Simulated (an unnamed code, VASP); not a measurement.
**Two plane-wave programs on Sc2AlAs3**

The input INCAR:

```
  PREC = Accurate
  ENCUT = 520
  EDIFF = 1E-6
  ISMEAR = 0
  SIGMA = 0.1
  LREAL = False
  LASPH = True
  NELM = 100
  ALGO = Fast
  ISIF = 2
  LWAVE = False
  LCHARG = False
  GGA = PE
  NBANDS = 29
```

Contents of KPOINTS:

```
regular mesh
0
Gamma
  6 6 4
```

File POSCAR:

```
Sc2AlAs3
1.0
    5.2277461600      0.0000000000      0.0000000000
   -2.6138730800      4.5273609800      0.0000000000
    0.0000000000      0.0000000000      6.3257243000
Sc Al As
2 1 3
Direct
    0.3333333300      0.6666666700      0.0000000000
    0.6666666700      0.3333333300      0.0000000000
    0.0000000000      0.0000000000      0.0000000000
    0.3333333300      0.6666666700      0.5000000000
    0.6666666700      0.3333333300      0.5000000000
    0.0000000000      0.0000000000      0.5000000000
```

Input for the unnamed code:

```yaml
crystal:
  lattice:
    - [5.22774616, 0.0, 0.0]
    - [-2.61387308, 4.52736098, 0.0]
    - [0.0, 0.0, 6.3257243]
  atoms:
    - { symbol: Sc, position: [0.33333333, 0.66666667, 0.0] }
    - { symbol: Sc, position: [0.66666667, 0.33333333, 0.0] }
    - { symbol: Al, position: [0.0, 0.0, 0.0] }
    - { symbol: As, position: [0.33333333, 0.66666667, 0.5] }
    - { symbol: As, position: [0.66666667, 0.33333333, 0.5] }
    - { symbol: As, position: [0.0, 0.0, 0.5] }
basis:
  ecutwfc: 420
kpoints:
  mp_grid: { grid: [6, 6, 4] }
hamiltonian:
  xc: pbe
scf:
  occupations: { method: gaussian, width: 0.1 }
  lower_state_search: "off"
output:
  forces: true
  stress: true
  eigenvalues: true
```

Alike in both runs: task single point; functional PBE; k mesh 6 × 6 × 4; occupations gaussian, width 0.1 eV; no spin polarisation.

|  | VASP | unnamed code |
| --- | --- | --- |
| version | VASP 6.6.1 | unnamed code |
| potentials or method | VASP PAW PBE potentials, release 64 (Sc_sv, Al, As) | scalar-relativistic, plane waves, PAW |
| plane-wave cutoff (eV) | 520 | 420 |
| valence electrons in the cell | 40 | 70 |

|  | VASP | unnamed code | unnamed code less VASP |
| --- | --- | --- | --- |
| gap on the k mesh at the Fermi level (eV) | none | none | - |
| pressure (GPa) | -5.3 | -5.4 | -0.05 |
| traceless stress, the component that is largest in VASP (GPa) | -9.47 | -9.46 | +0.007 |

A gap of «none» marks a metal or a gap that the smearing closes. VASP's potentials hold 40 valence electrons a cell and the unnamed code's 70, so a difference there can come from the potentials and not from the codes.

Run times:

- unnamed code: 7 s of wall time on 1 thread of an Intel Xeon Platinum 8488C (Sapphire Rapids), started by `dft run input.yaml --threads 1 --pin off --max-ram 2560MiB --backend cpu --events-out ev --progress --plain --runs-dir out`.

Each run was timed once on a shared host, so it is rough. A time includes anything else that the run computed. The unnamed code was a development build.
